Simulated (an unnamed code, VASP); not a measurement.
# Two plane-wave programs on YN

INCAR

```
SYSTEM = YN
PREC     = Accurate       ! precision mode
ENCUT    = 600            ! plane-wave cutoff, eV
EDIFF    = 1E-6           ! SCF threshold, eV
ISMEAR   = 0              ! smearing method
SIGMA    = 0.01           ! smearing width, eV
LREAL    = .FALSE.        ! projectors in reciprocal space
LASPH    = .TRUE.         ! aspherical terms in the spheres
NELM     = 200            ! most SCF steps
ALGO     = Normal         ! electronic algorithm
ISIF     = 2              ! what is computed and relaxed
LWAVE    = .FALSE.        ! write WAVECAR
LCHARG   = .TRUE.         ! write CHGCAR
LMAXMIX  = 4              ! l up to which the mixer works
LDAU     = .TRUE.         ! DFT+U
LDAUTYPE = 1            
LDAUL    = 2 -1           ! shell
LDAUU    = 6 0            ! U, eV
LDAUJ    = 0.32 0       
LDAUPRINT= 1            
GGA      = PE             ! functional
LELF     = .TRUE.         ! ELF
LVHAR    = .TRUE.       
NBANDS   = 15             ! bands
GGA_COMPAT= .FALSE.
```

The input KPOINTS:

```
Automatic mesh
0
G
  2 2 2
  0 0 0
```

The input POSCAR:

```
YN
1.0
    0.0000000000      2.6479930000      2.6479930000
    2.6479930000      0.0000000000      2.6479930000
    2.6479930000      2.6479930000      0.0000000000
Y N
1 1
Direct
    0.0000000000      0.0000000000      0.0000000000
    0.7500000000      0.7500000000      0.7500000000
```

Input for the unnamed code:

```yaml
crystal:
  lattice:
    - [0.0, 2.647993, 2.647993]
    - [2.647993, 0.0, 2.647993]
    - [2.647993, 2.647993, 0.0]
  atoms:
    - { symbol: "Y", position: [0.0, 0.0, 0.0] }
    - { symbol: "N", position: [0.75, 0.75, 0.75] }
basis:
  ecutwfc: 420
  ecutrho_ratio: 6
kpoints:
  mp_grid: { grid: [2, 2, 2] }
hamiltonian:
  xc: pbe
  hubbard: { sites: [{ species: "Y", l: d, u: 6.0, j: 0.32 }] }
scf:
  occupations: { method: fixed }
  n_extra_bands: 8
  eigensolver: { real_solve: false }
  max_iter: 74
output:
  forces: true
  stress: true
  eigenvalues: true
```

Alike in both runs: task single point; functional PBE; k mesh 2 × 2 × 2; no spin polarisation; Hubbard terms Y d U = 6.0 eV, J = 0.32 eV.

|  | VASP | unnamed code |
| --- | --- | --- |
| version | VASP 6.6.1 | unnamed code |
| potentials or method | VASP PAW PBE potentials, release 64 (Y_sv, N), cutoff 600 eV | scalar-relativistic, plane waves, PAW |
| occupations | gaussian, width 0.01 eV | fixed |
| valence electrons in the cell | 16 | 16 |

```csv
,VASP,unnamed code,unnamed code less VASP
gap on the k mesh at the Fermi level (eV),1.46,1.41,-0.057
least direct gap on the mesh (eV),2.24,2.49,+0.253
pressure (GPa),14.1,7.3,-6.77
```

The programs project onto different local orbitals, so the same U acts differently, and such runs can settle in different states.

The k mesh is coarse, so the values compare programs but aren't converged.

How long it took:

- unnamed code: 2.3 s of wall time on 1 thread (processor not recorded), started by `dft run input.yaml --threads 1 --pin off --max-ram 1331MiB --backend cpu --events-out ev --progress --plain --runs-dir out`.

Each time is that of a single run on a host shared with other jobs, which can slow it. A run may also have computed things that aren't shown. The unnamed code was a development build. These times show the scale of the cost.
